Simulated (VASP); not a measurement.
Bi2W (fluorite type):

```
W Bi
1.0
     0.00000    3.40394    3.40394
     3.40394    0.00000    3.40394
     3.40394    3.40394    0.00000
W Bi
1 2
Cartesian
  0.0000 0.0000 0.0000
  1.7020 1.7020 1.7020
  5.1059 5.1059 5.1059
```

| Quantity | Value |
| --- | --- |
| Program | VASP 6.6.1 |
| Task | relaxation of cell and atoms |
| Functional | PBE |
| Potentials or basis | VASP PAW PBE potentials, release 64 (W_sv, Bi_d) |
| Cutoff | 600 eV |
| k mesh | 10 × 10 × 10 |
| Occupations | fermi-dirac, width 0.08 eV |
| Spin | no spin polarisation |

At the start: pressure 3.2 GPa; volume 26.29 Å³/atom.

Task: Where does the relaxation end?

Result: Over 3 steps the energy falls by 9.2 meV/atom and the volume is 27.26 Å³/atom (+3.7 %); space group Fm-3m (No. 225, to 0.1 Å) before and after.

The path:
| step | energy change (eV) | largest force (eV/Å) | pressure (GPa) | volume (Å³) |
| --- | --- | --- | --- | --- |
| 1 | 0.0000 | 0.0000 | 3.18 | 78.88 |
| 2 | 0.0030 | 0.0000 | -2.91 | 84.99 |
| 3 | -0.0275 | 0.0000 | -0.02 | 81.77 |

Final structure:
```
W Bi
1.0
     0.00000    3.44499    3.44499
     3.44499    0.00000    3.44499
     3.44499    3.44499    0.00000
W Bi
1 2
Direct
  0.00000 0.00000 0.00000
  0.25000 0.25000 0.25000
  0.75000 0.75000 0.75000
```

The PBE cell relaxation behind this (3 atoms in its input) took 3.1 min on one MPI rank of Intel Xeon 8481C. The command was `mpirun -np 1 vasp_std > vasp.out`. The host was shared, so the time is rough.
